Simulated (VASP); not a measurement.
Set up this calculation in VASP 6.6.1, as the native input.

```yaml
Task: single point
Functional: PBE
Potentials_or_basis: VASP PAW PBE potentials, release 64 (Zn, Cu)
Cutoff: 520 eV
k_mesh: 16 × 16 × 16
Occupations: gaussian, width 0.15 eV
Spin: no spin polarisation
Dipole_correction: no
Further_INCAR_settings: ALGO = Normal; EDIFF = 1e-06; NBANDS = 18
```

The structure of ZnCu lies in POSCAR:

```
ZnCu
1.0
    2.8713750000      0.0000000000      0.0000000000
    0.0000000000      2.8713750000      0.0000000000
    0.0000000000      0.0000000000      2.8713750000
Zn Cu
1 1
Direct
    0.5000000000      0.5000000000      0.5000000000
    0.0000000000      0.0000000000      0.0000000000
```

This cell differs from its parent crystal: strain -0.025 along x and y, -0.025 along z.

The input as run:

INCAR

```
SYSTEM = ZnCu
  PREC = Accurate
  ENCUT = 520
  EDIFF = 1E-6
  ISMEAR = 0
  SIGMA = 0.15
  LREAL = .FALSE.
  LASPH = .TRUE.
  NELM = 60
  ALGO = Normal
  ISIF = 2
  LWAVE = .FALSE.
  LCHARG = .FALSE.
  GGA = PE
  NBANDS = 18
```

KPOINTS

```
Automatic mesh
0
G
  16 16 16
  0 0 0
```

Potentials or basis: VASP PAW PBE potentials, release 64 (Zn, Cu).

Launch:

```console
$ cat potpaw_PBE.64/Zn/POTCAR potpaw_PBE.64/Cu/POTCAR > POTCAR
$ mpirun -np 1 vasp_std > vasp.out
```

It gave:

```
Pressure               : 14.4 GPa
Band gap on the k mesh : zero (an odd number of electrons rules out a gap without spin polarisation)
```

Caveat: the cell differs from its parent crystal (strain -0.025 along x and y, -0.025 along z); the cell stands under pressure.

Wall time 2.2 min on 1 thread of AMD EPYC 7571, with other jobs on the host, peak memory 0.16 GiB.
